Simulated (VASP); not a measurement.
# Cu (C2/m) in VASP: single point with PBEsol

Aim: the single point of Cu with PBEsol.

Everything below comes from runs of VASP 6.6.1. Logs are shortened: lines on timing, memory, paths and dates and some standing lists are left out, and cuts for length are marked.

## Step 1: The cell of the first run

It takes space group C2/m (No. 12, monoclinic). The conventional cell has a = 4.366 Å, b = 2.521 Å, c = 4.117 Å, α = 90.00°, β = 91.00°, γ = 90.00°. Cu (site symmetry m) has 12 Cu at 2.50 to 2.54 Å within 3.3 Å.

## Step 2: Single point, PBEsol (strain +0.0175 x Voigt [0, 0, 0, 1, 0, 0])

INCAR

```
PREC     = Accurate       # precision mode
ENCUT    = 520            # plane-wave cutoff, eV
EDIFF    = 1E-6           # SCF threshold, eV
ISMEAR   = 0              # smearing method
SIGMA    = 0.15           # smearing width, eV
LREAL    = False          # projectors in reciprocal space
LASPH    = True           # aspherical terms in the spheres
NELM     = 80             # most SCF steps
ALGO     = Fast           # electronic algorithm
ISIF     = 2              # what is computed and relaxed
LWAVE    = False          # write WAVECAR
LCHARG   = False          # write CHGCAR
GGA      = PS             # functional
NBANDS   = 18             # bands
```

KPOINTS

```
Automatic mesh
0
Gamma
  30 30 14
```

POSCAR

```
Cu
1.0
    2.5205910253      0.0000000000      0.0000000000
   -1.2602955127      2.1828958605      0.0191003388
    0.0000000000      0.0360195786      4.1165232668
Cu
2
Direct
    0.3333333333      0.6666666667      0.2500000000
    0.6666666667      0.3333333333      0.7500000000
```

Potentials or basis: VASP PAW PBE potentials, release 64 (Cu).

Command:

```bash
$ cat potpaw_PBE.64/Cu/POTCAR > POTCAR
$ mpirun -np 1 vasp_std > vasp.out
```

OUTCAR:

```text
PREC = Accurate
   ENCUT = 520
   EDIFF = 1E-6
   ISMEAR = 0
   LREAL = False
   LASPH = True
   NELM = 80
   ISIF = 2
   GGA = PS

 ion  position               nearest neighbor table
   1  0.333  0.667  0.250-   2 2.50   2 2.51   2 2.51   2 2.53   2 2.53   2 2.54
   2  0.667  0.333  0.750-   1 2.50   1 2.51   1 2.51   1 2.53   1 2.53   1 2.54

  LATTYP: Found a base centered monoclinic cell.
 ALAT       =     4.3659588458
 B/A-ratio  =     0.5773281688
 C/A-ratio  =     0.9429041809
 COS(beta)  =    -0.0174986603

  Lattice vectors:

 A1 = (  -1.2602955126,  -2.1828958605,  -0.0191003388)
 A2 = (   1.2602955127,  -2.1828958605,  -0.0191003388)
 A3 = (   0.0000000000,   0.0360195786,   4.1165232668)

Analysis of symmetry for initial positions (statically):
=====================================================================
 Subroutine PRICEL returns:
 Original cell was already a primitive cell.

 Routine SETGRP: Setting up the symmetry group for a
 base centered monoclinic supercell.

 Subroutine GETGRP returns: Found  4 space group operations
 (whereof  4 operations were pure point group operations)
 out of a pool of  4 trial point group operations.

The static configuration has the point symmetry C_2h.

Analysis of symmetry for dynamics (positions and initial velocities):
=====================================================================
 Subroutine PRICEL returns:
 Original cell was already a primitive cell.

 Routine SETGRP: Setting up the symmetry group for a
 base centered monoclinic supercell.

 Subroutine GETGRP returns: Found  4 space group operations
 (whereof  4 operations were pure point group operations)
 out of a pool of  4 trial point group operations.

The dynamic configuration has the point symmetry C_2h.

 Subroutine INISYM returns: Found  4 space group operations
 (whereof  4 operations are pure point group operations),
 and found     1 'primitive' translations

----------------------------------------------------------------------------------------

                                     Primitive cell

  volume of cell :      22.6481

  direct lattice vectors                    reciprocal lattice vectors
     2.520591025  0.000000000  0.000000000     0.396732350  0.229071067 -0.002004372
    -1.260295513  2.182895860  0.019100339     0.000000000  0.458142134 -0.004008744
     0.000000000  0.036019579  4.116523267     0.000000000 -0.002125743  0.242942042

  length of vectors
     2.520591025  2.520663393  4.116680849     0.458120212  0.458159672  0.242951342

  position of ions in fractional coordinates (direct lattice)
     0.333333333  0.666666667  0.250000000
     0.666666667  0.333333333  0.750000000

  ion indices of the primitive-cell ions
   primitive index   ion index
                 1           1
                 2           2

----------------------------------------------------------------------------------------

 KPOINTS: Automatic mesh

Automatic generation of k-mesh.
 Grid dimensions read from file:
 generate k-points for:   30   30   14

 Generating k-lattice:

  Cartesian coordinates                     Fractional coordinates (reciprocal lattice)
     0.013224412  0.007635702 -0.000066812     0.033333333  0.000000000  0.000000000
     0.000000000  0.015271404 -0.000133625     0.000000000  0.033333333  0.000000000
     0.000000000 -0.000151839  0.017353003     0.000000000  0.000000000  0.071428571

  Length of vectors
     0.015270674  0.015271989  0.017353667

  Shift w.r.t. Gamma in fractional coordinates (k-lattice)
     0.000000000  0.000000000  0.000000000

 Subroutine IBZKPT returns following result:
 ===========================================

 Found   3272 irreducible k-points:

 Following reciprocal coordinates:
            Coordinates               Weight
  0.000000  0.000000  0.000000      1.000000
  0.033333 -0.000000  0.000000      4.000000
  0.066667 -0.000000  0.000000      4.000000
  0.100000 -0.000000  0.000000      4.000000
  0.133333 -0.000000  0.000000      4.000000
  0.166667 -0.000000  0.000000      4.000000
[... 16 lines left out ...]
  0.200000  0.033333  0.000000      4.000000
  0.233333  0.033333  0.000000      4.000000
 [... further k-points ...]
   k-points           NKPTS =   3272   k-points in BZ     NKDIM =   3272   number of bands    NBANDS=     18
   number of dos      NEDOS =    301   number of ions     NIONS =      2
   total plane-waves  NPLWV =  12800
   dimension x,y,z NGX =    20 NGY =   20 NGZ =   32
   dimension x,y,z NGXF=    40 NGYF=   40 NGZF=   64
   ions per type =               2
   NGX,Y,Z   is equivalent  to a cutoff of  13.19, 13.19, 12.92 a.u.
   NGXF,Y,Z  is equivalent  to a cutoff of  26.38, 26.38, 25.85 a.u.
 SYSTEM =  unknown system
   PREC   = accura    normal or accurate (medium, high low for compatibility)
   ISTART =      0    job   : 0-new  1-cont  2-samecut
   ICHARG =      2    charge: 1-file 2-atom 10-const
   ISPIN  =      1    spin polarized calculation?
   LNONCOLLINEAR =      F non collinear calculations
   LSORBIT =      F    spin-orbit coupling
   LASPH  =      T    aspherical Exc in radial PAW
   ENCUT  =  520.0 eV  38.22 Ry    6.18 a.u.   4.69  4.69  7.65*2*pi/ulx,y,z
   NELM   =     80;   NELMIN=  2; NELMDL= -5     # of ELM steps
   EDIFF  = 0.1E-05   stopping-criterion for ELM
   LREAL  =      F    real-space projection
   EDIFFG = 0.1E-04   stopping-criterion for IOM
   NSW    =      0    number of steps for IOM
   IBRION =     -1    ionic relax: 0-MD 1-quasi-New 2-CG
   NFREE  =      0    steps in history (QN), initial steepest desc. (CG)
   ISIF   =      2    stress and relaxation
   ISYM   =      2    0-nonsym 1-usesym 2-fastsym
   POTIM  = 0.5000    time-step for ionic-motion
   TEBEG  =    0.0;   TEEND  =   0.0 temperature during run
   PSTRESS=    0.0 pullay stress
   NELECT =      22.0000    total number of electrons
   NUPDOWN=      -1.0000    fix difference up-down
   EMIN   =  10.00;   EMAX   =-10.00  energy-range for DOS
   EFERMI =   0.00;   METHOD = LEGACY
   ISMEAR =     0;   SIGMA  =   0.15  broadening in eV -4-tet -1-fermi 0-gaus
   EFERMI_NEDOS =   21; number of points for ismear=-14 and -15
   IALGO  =     68    algorithm
   IMIX   =      4    mixing-type and parameters
     AMIX     =   0.40;   BMIX     =  1.00
     AMIX_MAG =   1.60;   BMIX_MAG =  1.00
  volume/ion in A,a.u.               =      11.32        76.42
  Fermi-wavevector in a.u.,A,eV,Ry     =   1.621330  3.063870 35.765795  2.628712
  Thomas-Fermi vector in A             =   2.715124
   LORBIT       =      0    0 simple, 1 ext, 2 COOP (PROOUT), +10 PAW based schemes
   GGA     = PS    functional components
   LHFCALC =     F    Hartree Fock is set to
   AEXX    =    0.0000 exact exchange contribution
   IVDW    =     0    specifies the selected vdW correction
   LEPSILON=     F    determine dielectric tensor
   LRPA    =     F    only Hartree local field effects (RPA)
 non-spin polarized calculation
 RMM-DIIS sequential band-by-band and
 Gauss-broadening in eV      SIGMA  =   0.15
  energy-cutoff  :      520.00
  volume of cell :       22.65
 maximum number of plane-waves:       627
   NGX =  9   NGY =  9   NGZ = 15

 number of electron      21.9999980 magnetization

 Free energy of the ion-electron system (eV)
  ---------------------------------------------------
  ext. energy  EPLUGINS =         0.00000000
  ---------------------------------------------------
  free energy    TOTEN  =        -8.60252005 eV

  energy without entropy =       -8.59637584  energy(sigma->0) =       -8.59944795

 E-fermi :   7.9031     XC(G=0): -13.1548

 val. band max:        7.8994569815   @ k =   0.2000  -0.3000   0.2857
 cond. band min:       7.9030981790   @ k =  -0.2667   0.0000   0.2857
 fundamental gap:      0.0036411975
 Fermi energy:         7.9030939536

 k-point     1 :       0.0000    0.0000    0.0000
  band No.  band energies     occupation
      1      -1.7839      2.00000
      2       2.5926      2.00000
      3       4.7631      2.00000
      4       4.8308      2.00000
      5       4.8309      2.00000
      6       5.0529      2.00000
[... 10 lines left out ...]
     17      31.9725      0.00000
     18      31.9736      0.00000

 k-point     2 :       0.0333   -0.0000    0.0000
  band No.  band energies     occupation
      1      -1.7467      2.00000
      2       2.6147      2.00000
      3       4.7314      2.00000
      4       4.8449      2.00000
      5       4.8588      2.00000
      6       5.0461      2.00000
[... 10 lines left out ...]
     17      32.3579      0.00000
     18      32.4938      0.00000

 k-point     3 :       0.0667   -0.0000    0.0000
  band No.  band energies     occupation
      1      -1.6356      2.00000
      2       2.6797      2.00000
      3       4.6725      2.00000
      4       4.8866      2.00000
      5       4.9059      2.00000
      6       5.0261      2.00000
[... 10 lines left out ...]
     17      32.5491      0.00000
     18      32.7524      0.00000

 k-point     4 :       0.1000   -0.0000    0.0000
  band No.  band energies     occupation
      1      -1.4516      2.00000
      2       2.7830      2.00000
      3       4.6011      2.00000
      4       4.9428      2.00000
      5       4.9547      2.00000
      6       5.0130      2.00000
[... 10 lines left out ...]
     17      32.5119      0.00000
     18      33.1411      0.00000

 k-point     5 :       0.1333   -0.0000    0.0000
  band No.  band energies     occupation
      1      -1.1970      2.00000
      2       2.9165      2.00000
      3       4.5212      2.00000
      4       4.8779      2.00000
      5       4.9192      2.00000
      6       5.0476      2.00000
[... 10 lines left out ...]
     17      31.5072      0.00000
     18      32.9829      0.00000

 k-point     6 :       0.1667   -0.0000    0.0000
  band No.  band energies     occupation
      1      -0.8751      2.00000
      2       3.0671      2.00000
      3       4.4392      2.00000
      4       4.6150      2.00000
      5       4.8704      2.00000
      6       5.1399      2.00000
[... 10 lines left out ...]
     17      30.0344      0.00000
     18      32.5574      0.00000

 k-point     7 :       0.2000   -0.0000    0.0000
  band No.  band energies     occupation
      1      -0.4907      2.00000
      2       3.2157      2.00000
      3       4.3585      2.00000
      4       4.3790      2.00000
      5       4.8218      2.00000
      6       5.1179      2.00000
[... 10 lines left out ...]
     17      28.5744      0.00000
     18      30.7199      0.00000

 k-point     8 :       0.2333   -0.0000    0.0000
  band No.  band energies     occupation
      1      -0.0512      2.00000
      2       3.3366      2.00000
      3       4.1542      2.00000
      4       4.3147      2.00000
      5       4.7858      2.00000
      6       5.0589      2.00000
[... 10 lines left out ...]
     17      27.2439      0.00000
     18      29.5853      0.00000
[... 229 lines left out ...]
     17      32.4357      0.00000
     18      32.5790      0.00000

 k-point    20 :       0.1000    0.0333    0.0000
  band No.  band energies     occupation
      1      -1.3057      2.00000
      2       2.8613      2.00000
      3       4.5516      2.00000
      4       4.9427      2.00000
      5       4.9876      2.00000
      6       5.0117      2.00000
[... 10 lines left out ...]
     17      32.1754      0.00000
     18      32.8456      0.00000

 k-point    21 :       0.1333    0.0333    0.0000
  band No.  band energies     occupation
      1      -1.0173      2.00000
      2       3.0044      2.00000
      3       4.4695      2.00000
      4       4.7276      2.00000
      5       4.8980      2.00000
      6       5.0902      2.00000
[... 10 lines left out ...]
     17      30.7961      0.00000
     18      32.5971      0.00000

 k-point    22 :       0.1667    0.0333    0.0000
  band No.  band energies     occupation
      1      -0.6638      2.00000
      2       3.1562      2.00000
      3       4.3889      2.00000
      4       4.4780      2.00000
      5       4.8475      2.00000
      6       5.1115      2.00000
[... 10 lines left out ...]
     17      29.3240      0.00000
     18      32.0443      0.00000

 k-point    23 :       0.2000    0.0333    0.0000
  band No.  band energies     occupation
      1      -0.2514      2.00000
      2       3.2942      2.00000
      3       4.2511      2.00000
      4       4.3232      2.00000
      5       4.8040      2.00000
      6       5.0563      2.00000
[... 10 lines left out ...]
     17      27.9760      0.00000
     18      30.2820      0.00000

 k-point    24 :       0.2333    0.0333    0.0000
  band No.  band energies     occupation
      1       0.2112      2.00000
      2       3.3915      2.00000
      3       4.0519      2.00000
      4       4.2839      2.00000
      5       4.7795      2.00000
      6       4.9978      2.00000
[... 10 lines left out ...]
     17      26.9773      0.00000
     18      29.4099      0.00000

 [... further k-points ...]

------------------------ aborting loop because EDIFF is reached ----------------------------------------

  FORCE on cell =-STRESS in cart. coord.  units (eV):
  Direction    XX          YY          ZZ          XY          YZ          ZX
  --------------------------------------------------------------------------------------
  -------------------------------------------------------------------------------------
  Total        0.1052459      0.1046957      0.2513867     -0.0000000     -0.1315247      0.0000000
  in kB        7.4453126      7.4063925     17.7836204     -0.0000000     -9.3043303      0.0000000
  external PRESSURE =      10.8784418 kB  Pullay stress =       0.0000000 kB

 VOLUME and BASIS-vectors are now :
 -----------------------------------------------------------------------------
  energy-cutoff  :      520.00
  volume of cell :       22.65
      direct lattice vectors                 reciprocal lattice vectors
     2.520591025  0.000000000  0.000000000     0.396732350  0.229071067 -0.002004372
    -1.260295513  2.182895860  0.019100339     0.000000000  0.458142134 -0.004008744
     0.000000000  0.036019579  4.116523267     0.000000000 -0.002125743  0.242942042

 POSITION                                       TOTAL-FORCE (eV/Angst)
 -----------------------------------------------------------------------------------
     -0.00000      1.46427      1.04186         0.000000     -0.002743      0.000012
      1.26030      0.75465      3.09376        -0.000000      0.002743     -0.000012
 -----------------------------------------------------------------------------------
    total drift:                                0.000000     -0.000000      0.000000

  FREE ENERGIE OF THE ION-ELECTRON SYSTEM (eV)
  ---------------------------------------------------
  free  energy   TOTEN  =        -8.6025200517 eV

  energy  without entropy=       -8.5963758408  energy(sigma->0) =       -8.59944795
```

Run time: 15 min. Hardware: 1 thread of Intel Xeon Platinum 8488C (Sapphire Rapids), shared host; peak memory 1.1 GiB.

What came out:

| Quantity | Value |
| --- | --- |
| Free energy | -8.6025 eV |
| Pressure | 1.1 GPa |
| Band gap on the k mesh | zero (bands 11 and 12 overlap by 6.05 eV) |

Forces on the atoms (eV/Å):
```
Cu   0.000 -0.003  0.000
Cu   0.000  0.003  0.000
```

Caveat: the cell differs from its parent crystal (strain +0.0175 x Voigt [0, 0, 0, 1, 0, 0]); the PAW data sets were made with another functional, which shifts forces and pressure a little.
